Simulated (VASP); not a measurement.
Set up this calculation in VASP 6.6.1, as the native input.

| Quantity | Value |
| --- | --- |
| Task | single point |
| Functional | PBEsol |
| Potentials or basis | VASP PAW PBE potentials, release 64 (V_sv, N) |
| Cutoff | 520 eV |
| k mesh | 18 × 18 × 8 |
| Occupations | gaussian, width 0.15 eV |
| Spin | no spin polarisation |
| Dipole correction | no |
| Further INCAR settings | ALGO = Normal; EDIFF = 1e-06; NBANDS = 28 |

The structure of V2N3 lies in POSCAR:

```
V2N3
1.0
    2.7797869938      0.0000000000      0.0000000000
   -1.3898934969      2.4073661537      0.0000000000
    0.0000000000      0.0000000000      6.1963538749
V N
2 3
Direct
    0.6666666667      0.3333333333      0.3021155180
    0.3333333333      0.6666666667      0.6978844820
   -0.0330081038     -0.0660162075      0.4804046255
    0.0000000000      0.0000000000      0.1074399115
    0.0000000000      0.0000000000      0.8925600885
```

This cell differs from its parent crystal: atom 3 (N) moved +0.200 Å towards its neighbour atom 1 (V) at 2.020 Å.

These files were run (other wordings do the same):

INCAR

```
SYSTEM = V2N3
  ALGO = Normal
  EDIFF = 1E-6
  ENCUT = 520
  GGA = PS
  ISIF = 2
  ISMEAR = 0
  LASPH = .TRUE.
  LCHARG = .FALSE.
  LREAL = .FALSE.
  LWAVE = .FALSE.
  NBANDS = 28
  NELM = 100
  PREC = Accurate
  SIGMA = 0.15
```

KPOINTS

```
k-points
0
G
  18 18 8
  0 0 0
```

Potentials or basis: VASP PAW PBE potentials, release 64 (V_sv, N).

Launch:

```console
$ cat potpaw_PBE.64/V_sv/POTCAR potpaw_PBE.64/N/POTCAR > POTCAR
$ mpirun -np 1 vasp_std > vasp.out
```

It gave:

```yaml
Pressure: 4.8 GPa
Largest_force: 3.855 eV/Å
Band_gap_on_the_k_mesh: zero (an odd number of electrons rules out a gap without spin polarisation)
```

Caveat: the cell differs from its parent crystal (atom 3 (N) moved +0.200 Å towards its neighbour atom 1 (V) at 2.020 Å); the stress differs along the axes, from 1 to 8 GPa; the PAW data sets were made with another functional, which shifts forces and pressure a little; the run has no spin polarisation.

Wall time 5.5 min on 1 thread of Intel(R) Xeon(R) 6975P-C (Granite Rapids), with other jobs on the host, peak memory 0.69 GiB.
